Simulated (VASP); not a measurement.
# AcSb (F-43m) in VASP: a series of runs

The runs below take AcSb through single point, with PBEsol, LDA.

Program: VASP 6.6.1. These are calculated values, not measurements. Logs are shortened: lines on timing, memory, paths and dates and some standing lists are left out, and cuts for length are marked.

## 1. The cell of the first run

Symmetry: F-43m, No. 216, cubic system. Conventional cell: a = 7.324 Å, b = 7.324 Å, c = 7.324 Å, α = 90.00°, β = 90.00°, γ = 90.00°. Within 4.2 Å of Ac (site symmetry -43m) lie 4 Sb at 3.17 Å. Sb (site symmetry -43m) has 4 Ac at 3.17 Å within 4.2 Å.

## 2. Single point, PBEsol (49.12 Å³/atom)

Input file INCAR:

```
SYSTEM = AcSb
PREC     = Accurate       ! precision mode
ENCUT    = 500            ! plane-wave cutoff, eV
EDIFF    = 1E-6           ! SCF threshold, eV
ISMEAR   = 0              ! smearing method
SIGMA    = 0.05           ! smearing width, eV
LREAL    = .FALSE.        ! projectors in reciprocal space
LASPH    = .TRUE.         ! aspherical terms in the spheres
NELM     = 200            ! most SCF steps
ALGO     = Normal         ! electronic algorithm
ISIF     = 2              ! what is computed and relaxed
LWAVE    = .FALSE.        ! write WAVECAR
LCHARG   = .FALSE.        ! write CHGCAR
GGA      = PS             ! functional
NBANDS   = 15             ! bands
GGA_COMPAT= .FALSE.      
LMAXMIX  = 6              ! l up to which the mixer works
```

Input file KPOINTS:

```
regular mesh
0
G
  6 6 6
  0 0 0
```

Input file POSCAR:

```
AcSb
1.0
    0.0000000000      3.6622364452      3.6622364452
    3.6622364452      0.0000000000      3.6622364452
    3.6622364452      3.6622364452      0.0000000000
Ac Sb
1 1
Direct
    0.0000000000      0.0000000000      0.0000000000
    0.2500000000      0.2500000000      0.2500000000
```

Potentials or basis: VASP PAW PBE potentials, release 64 (Ac, Sb).

Run with:

```sh
$ cat potpaw_PBE.64/Ac/POTCAR potpaw_PBE.64/Sb/POTCAR > POTCAR
$ mpirun -np 1 vasp_std > vasp.out
```

OUTCAR:

```text
SYSTEM = AcSb
   PREC = Accurate
   ENCUT = 500
   EDIFF = 1E-6
   ISMEAR = 0
   LREAL = .FALSE.
   LASPH = .TRUE.
   NELM = 200
   ISIF = 2
   GGA = PS

 ion  position               nearest neighbor table
   1  0.000  0.000  0.000-   2 3.17   2 3.17   2 3.17   2 3.17
   2  0.250  0.250  0.250-   1 3.17   1 3.17   1 3.17   1 3.17

  LATTYP: Found a face centered cubic cell.
 ALAT       =     7.3244728904

  Lattice vectors:

 A1 = (   0.0000000000,   3.6622364452,   3.6622364452)
 A2 = (   3.6622364452,   0.0000000000,   3.6622364452)
 A3 = (   3.6622364452,   3.6622364452,   0.0000000000)

Analysis of symmetry for initial positions (statically):
=====================================================================
 Subroutine PRICEL returns:
 Original cell was already a primitive cell.

 Routine SETGRP: Setting up the symmetry group for a
 face centered cubic supercell.

 Subroutine GETGRP returns: Found 24 space group operations
 (whereof 24 operations were pure point group operations)
 out of a pool of 48 trial point group operations.

The static configuration has the point symmetry T_d .

Analysis of symmetry for dynamics (positions and initial velocities):
=====================================================================
 Subroutine PRICEL returns:
 Original cell was already a primitive cell.

 Routine SETGRP: Setting up the symmetry group for a
 face centered cubic supercell.

 Subroutine GETGRP returns: Found 24 space group operations
 (whereof 24 operations were pure point group operations)
 out of a pool of 48 trial point group operations.

The dynamic configuration has the point symmetry T_d .

 Subroutine INISYM returns: Found 24 space group operations
 (whereof 24 operations are pure point group operations),
 and found     1 'primitive' translations

----------------------------------------------------------------------------------------

                                     Primitive cell

  volume of cell :      98.2357

  direct lattice vectors                    reciprocal lattice vectors
     0.000000000  3.662236445  3.662236445    -0.136528596  0.136528596  0.136528596
     3.662236445  0.000000000  3.662236445     0.136528596 -0.136528596  0.136528596
     3.662236445  3.662236445  0.000000000     0.136528596  0.136528596 -0.136528596

  length of vectors
     5.179184449  5.179184449  5.179184449     0.236474465  0.236474465  0.236474465

  position of ions in fractional coordinates (direct lattice)
     0.000000000  0.000000000  0.000000000
     0.250000000  0.250000000  0.250000000

  ion indices of the primitive-cell ions
   primitive index   ion index
[... 78 lines left out ...]
   EMIN   =  10.00;   EMAX   =-10.00  energy-range for DOS
   EFERMI =   0.00;   METHOD = LEGACY
   ISMEAR =     0;   SIGMA  =   0.05  broadening in eV -4-tet -1-fermi 0-gaus
   EFERMI_NEDOS =   21; number of points for ismear=-14 and -15
   IALGO  =     38    algorithm
   IMIX   =      4    mixing-type and parameters
     AMIX     =   0.40;   BMIX     =  1.00
     AMIX_MAG =   1.60;   BMIX_MAG =  1.00
  volume/ion in A,a.u.               =      49.12       331.46
  Fermi-wavevector in a.u.,A,eV,Ry     =   0.894043  1.689496 10.875314  0.799313
  Thomas-Fermi vector in A             =   2.016198
   LORBIT       =      0    0 simple, 1 ext, 2 COOP (PROOUT), +10 PAW based schemes
   GGA     = PS    functional components
   LHFCALC =     F    Hartree Fock is set to
   AEXX    =    0.0000 exact exchange contribution
   IVDW    =     0    specifies the selected vdW correction
   LEPSILON=     F    determine dielectric tensor
   LRPA    =     F    only Hartree local field effects (RPA)
 non-spin polarized calculation
 Gauss-broadening in eV      SIGMA  =   0.05
  energy-cutoff  :      500.00
  volume of cell :       98.24
 maximum number of plane-waves:      2523
 NGX is ok and might be reduce to    40
   NGX = 19   NGY = 19   NGZ = 19

 number of electron      16.0000000 magnetization

 Free energy of the ion-electron system (eV)
  ---------------------------------------------------
  ext. energy  EPLUGINS =         0.00000000
  ---------------------------------------------------
  free energy    TOTEN  =       -10.25869158 eV

  energy without entropy =      -10.25869158  energy(sigma->0) =      -10.25869158

 E-fermi :   3.3931     XC(G=0):  -8.0980

 val. band max:        3.1651249391   @ k =  -0.3333   0.5000   0.1667
 cond. band min:       4.3723033001   @ k =  -0.3333   0.5000   0.1667
 fundamental gap:      1.2071783610
 Fermi energy:         3.3930764374

 k-point     1 :       0.0000    0.0000    0.0000
  band No.  band energies     occupation
      1     -31.7810      2.00000
      2     -11.4980      2.00000
      3     -11.4980      2.00000
      4     -11.4980      2.00000
      5      -4.9555      2.00000
      6       2.0761      2.00000
      7       2.0761      2.00000
      8       2.0761      2.00000
      9       4.5326      0.00000
     10       5.9050      0.00000
     11       5.9050      0.00000
     12       7.5966      0.00000
     13       7.5966      0.00000
     14       7.5966      0.00000
[... 257 lines left out ...]
      2     -11.7175      2.00000
      3     -11.5838      2.00000
      4     -11.5648      2.00000
      5      -4.1000      2.00000
      6       1.4435      2.00000
      7       2.4531      2.00000
      8       3.1651      2.00000
      9       4.3723      0.00000
     10       5.7776      0.00000
     11       6.5771      0.00000
     12       6.9625      0.00000
     13       8.0200      0.00000
     14       8.3011      0.00000
     15       8.4593      0.00000

------------------------ aborting loop because EDIFF is reached ----------------------------------------

  FORCE on cell =-STRESS in cart. coord.  units (eV):
  Direction    XX          YY          ZZ          XY          YZ          ZX
  --------------------------------------------------------------------------------------
  -------------------------------------------------------------------------------------
  Total        0.9284837      0.9284837      0.9284837      0.0000000     -0.0000000      0.0000000
  in kB       15.1431329     15.1431329     15.1431329      0.0000000     -0.0000000      0.0000000
  external PRESSURE =      15.1431329 kB  Pullay stress =       0.0000000 kB

 VOLUME and BASIS-vectors are now :
 -----------------------------------------------------------------------------
  energy-cutoff  :      500.00
  volume of cell :       98.24
      direct lattice vectors                 reciprocal lattice vectors
     0.000000000  3.662236445  3.662236445    -0.136528596  0.136528596  0.136528596
     3.662236445  0.000000000  3.662236445     0.136528596 -0.136528596  0.136528596
     3.662236445  3.662236445  0.000000000     0.136528596  0.136528596 -0.136528596

 POSITION                                       TOTAL-FORCE (eV/Angst)
 -----------------------------------------------------------------------------------
      0.00000      0.00000      0.00000        -0.000000     -0.000000     -0.000000
      1.83112      1.83112      1.83112         0.000000      0.000000      0.000000
 -----------------------------------------------------------------------------------
    total drift:                               -0.000000     -0.000000     -0.000000

  FREE ENERGIE OF THE ION-ELECTRON SYSTEM (eV)
  ---------------------------------------------------
  free  energy   TOTEN  =       -10.2586915780 eV

  energy  without entropy=      -10.2586915780  energy(sigma->0) =      -10.25869158
```

OSZICAR:

```text
N       E                     dE             d eps       ncg     rms          rms(c)
DAV:   1     0.116145852397E+03    0.11615E+03   -0.53983E+03   480   0.849E+02
DAV:   2     0.128098837429E+01   -0.11486E+03   -0.10907E+03   536   0.198E+02
DAV:   3    -0.100503418453E+02   -0.11331E+02   -0.11081E+02   728   0.696E+01
DAV:   4    -0.108526102287E+02   -0.80227E+00   -0.79965E+00   901   0.191E+01
DAV:   5    -0.108615764692E+02   -0.89662E-02   -0.89637E-02   700   0.168E+00    0.128E+01
DAV:   6    -0.103349008224E+02    0.52668E+00   -0.77150E-01   641   0.336E+00    0.782E+00
DAV:   7    -0.102633858585E+02    0.71515E-01   -0.65012E-01   707   0.347E+00    0.167E+00
DAV:   8    -0.102592575937E+02    0.41283E-02   -0.13072E-01   655   0.168E+00    0.296E-01
DAV:   9    -0.102582985644E+02    0.95903E-03   -0.97472E-03   683   0.576E-01    0.179E-01
DAV:  10    -0.102586179461E+02   -0.31938E-03   -0.11812E-03   761   0.175E-01    0.119E-01
DAV:  11    -0.102586924477E+02   -0.74502E-04   -0.37107E-04   697   0.975E-02    0.396E-02
DAV:  12    -0.102586942790E+02   -0.18313E-05   -0.31050E-05   781   0.398E-02    0.355E-02
DAV:  13    -0.102586907467E+02    0.35323E-05   -0.38890E-05   753   0.318E-02    0.196E-02
DAV:  14    -0.102586915780E+02   -0.83134E-06   -0.42042E-06   708   0.132E-02
   1 F= -.10258692E+02 E0= -.10258692E+02  d E =-.149515E-11
```

stdout:

```text
POSCAR found type information on POSCAR AcSb
 POSCAR found :  2 types and       2 ions
 scaLAPACK will be used
 -----------------------------------------------------------------------------
|                                                                             |
|                                                                             |
|     You enforced a specific xc type in the INCAR file but a different       |
|     I HOPE YOU KNOW WHAT YOU ARE DOING!                                     |
|                                                                             |
 -----------------------------------------------------------------------------

 LDA part: xc-table for (Slater+PW92), standard interpolation
 POSCAR, INCAR and KPOINTS ok, starting setup
 FFT: planning ... GRIDC
 FFT: planning ... GRID_SOFT
 FFT: planning ... GRID
 WAVECAR not read
 entering main loop
```

Wall time 29 s (1 thread of Intel Xeon Platinum 8259CL at 2.50GHz (Skylake/Cascade Lake), shared host); peak memory 0.26 GiB.

What came out:

* Free energy: -10.2587 eV
* Pressure: 1.5 GPa
* Band gap on the k mesh: 1.21 eV

Caveat: the PAW data sets were made with another functional, which shifts forces and pressure a little; spin-orbit coupling is left out, which moves the levels of the heavy elements. A k mesh can miss the band edges.

## 3. Single point, PBEsol

This run uses another cell than the first one, of 51.16 Å³/atom.

Input file INCAR:

```
PREC = Accurate
ENCUT = 500
EDIFF = 1E-6
ISMEAR = 0
SIGMA = 0.05
LREAL = False
LASPH = True
NELM = 200
ALGO = Normal
ISIF = 2
LWAVE = False
LCHARG = False
GGA = PS
NBANDS = 15
GGA_COMPAT = False
LMAXMIX = 6
```

Input file KPOINTS:

```
regular mesh
0
Gamma
  6 6 6
```

Input file POSCAR:

```
AcSb
1.0
    0.0000000000      3.7124103025      3.7124103025
    3.7124103025      0.0000000000      3.7124103025
    3.7124103025      3.7124103025      0.0000000000
Ac Sb
1 1
Direct
    0.0000000000      0.0000000000      0.0000000000
    0.2500000000      0.2500000000      0.2500000000
```

Potentials or basis: VASP PAW PBE potentials, release 64 (Ac, Sb).

Run with:

```sh
$ cat potpaw_PBE.64/Ac/POTCAR potpaw_PBE.64/Sb/POTCAR > POTCAR
$ mpirun -np 1 vasp_std > vasp.out
```

It took 30 s on 1 thread of Intel Xeon Platinum 8259CL at 2.50GHz (Skylake/Cascade Lake), shared host; peak memory 0.26 GiB.

It converged, with:

| Property | Result |
| --- | --- |
| Free energy | -10.2779 eV |
| Pressure | 0.1 GPa |
| Band gap on the k mesh | 1.26 eV |

Levels at points of the mesh, in eV from the valence-band top:
| k point | band 5 | band 6 | band 7 | band 8 | band 9 | band 10 | band 11 | band 12 |
| --- | --- | --- | --- | --- | --- | --- | --- | --- |
| (0.00, 0.00, 0.00) | -8.00 | -1.00 | -1.00 | -1.00 | 1.35 | 2.72 | 2.72 | 4.41 |
| (0.50, 0.00, 0.00) | -7.45 | -1.41 | -0.67 | -0.67 | 2.63 | 3.04 | 3.04 | 3.09 |
| (0.50, 0.50, 0.00) | -7.24 | -1.98 | -0.02 | -0.02 | 1.30 | 2.48 | 3.67 | 3.67 |

Caveat: the PAW data sets were made with another functional, which shifts forces and pressure a little; spin-orbit coupling is left out, which moves the levels of the heavy elements.

[end of part 1 of 2]
